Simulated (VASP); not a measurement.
## Y: single point with PBEsol

Y:

```
Y
1.0
     3.53731    0.00000    0.00000
    -1.76866    3.06340    0.00000
     0.00000    0.00000    6.12444
Y
2
Direct
  0.33333 0.66667 0.25000
  0.66667 0.33333 0.75000
```

This cell differs from its parent crystal: ratio of the length along z to the lengths across it x 1.1, volume and fractional coordinates fixed.

```
Program                : VASP 6.6.1
Task                   : single point
Functional             : PBEsol
Potentials or basis    : VASP PAW PBE potentials, release 64 (Y_sv)
Cutoff                 : 520 eV
k mesh                 : 18 × 18 × 10
Occupations            : gaussian, width 0.15 eV
Spin                   : no spin polarisation
Dipole correction      : no
Further INCAR settings : ALGO = Fast; EDIFF = 1e-06; NBANDS = 18
```

```yaml
Pressure: -2.3 GPa
Band_gap_on_the_k_mesh: zero (bands 11 and 12 overlap by 0.85 eV)
```

Stress tensor (GPa, compression positive):
```
-0.61  0.00  0.00
 0.00 -0.61  0.00
 0.00  0.00 -5.65
```

Levels at points of the mesh, in eV from the Fermi level:
```tsv
k point	band 9	band 10	band 11	band 12	band 13	band 14
(0.00, 0.00, 0.00)	-4.71	-2.08	0.29	1.33	1.84	1.84
(0.50, 0.00, 0.00)	-1.62	-1.21	-0.92	0.15	1.00	1.63
(0.00, 0.00, 0.50)	-3.47	-3.47	0.54	0.54	1.87	1.87
(0.50, 0.00, 0.50)	-1.67	-1.67	-0.12	-0.12	1.38	1.38
```

Wall time 7.5 min on 1 thread of AMD EPYC 7R43 64-Core Processor (Zen 3), on a shared host, peak memory 0.35 GiB.

Caveat: the stress differs along the axes, from -6 to -1 GPa; the PAW data sets were made with another functional, which shifts forces and pressure a little.
